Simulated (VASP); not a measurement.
KI:

```xyz
2
Lattice="0.0000 3.5328 3.5328 3.5328 0.0000 3.5328 3.5328 3.5328 0.0000" Properties=species:S:1:pos:R:3 pbc="T T T"
K     0.0000    0.0000    0.0000
I     3.5328    3.5328    3.5328
```

* Program: VASP 6.6.1
* Task: relaxation of cell and atoms
* Functional: LDA
* Potentials or basis: VASP PAW LDA potentials, release 64 (K_sv, I)
* Cutoff: 500 eV
* k mesh: 6 × 6 × 6
* Occupations: gaussian, width 0.02 eV
* Spin: no spin polarisation

At the start: pressure -1.3 GPa; volume 44.09 Å³/atom.

Where does the relaxation end?

Over 4 steps the energy falls by 19.1 meV/atom and the volume is 39.75 Å³/atom (-9.8 %); space group Fm-3m (No. 225, to 0.1 Å) before and after.

The path:
| step | energy change (eV) | largest force (eV/Å) | pressure (GPa) | volume (Å³) |
| --- | --- | --- | --- | --- |
| 1 | 0.0000 | 0.0000 | -1.28 | 88.18 |
| 2 | -0.0281 | 0.0000 | -0.73 | 83.77 |
| 3 | -0.0382 | 0.0000 | -0.07 | 79.86 |
| 4 | -0.0383 | 0.0000 | 0.01 | 79.50 |

Final structure:
```
CELL_PARAMETERS angstrom
0.00000 3.41278 3.41278
3.41278 0.00000 3.41278
3.41278 3.41278 0.00000
ATOMIC_POSITIONS crystal
K 0.00000 0.00000 0.00000
I 0.50000 0.50000 0.50000
```

Cost: the LDA cell relaxation behind this (2 atoms in its input) needed 18 s of wall time on one MPI rank of Intel Xeon 8481C. The command was `mpirun -np 1 vasp_std > vasp.out`. The host was shared with other jobs.
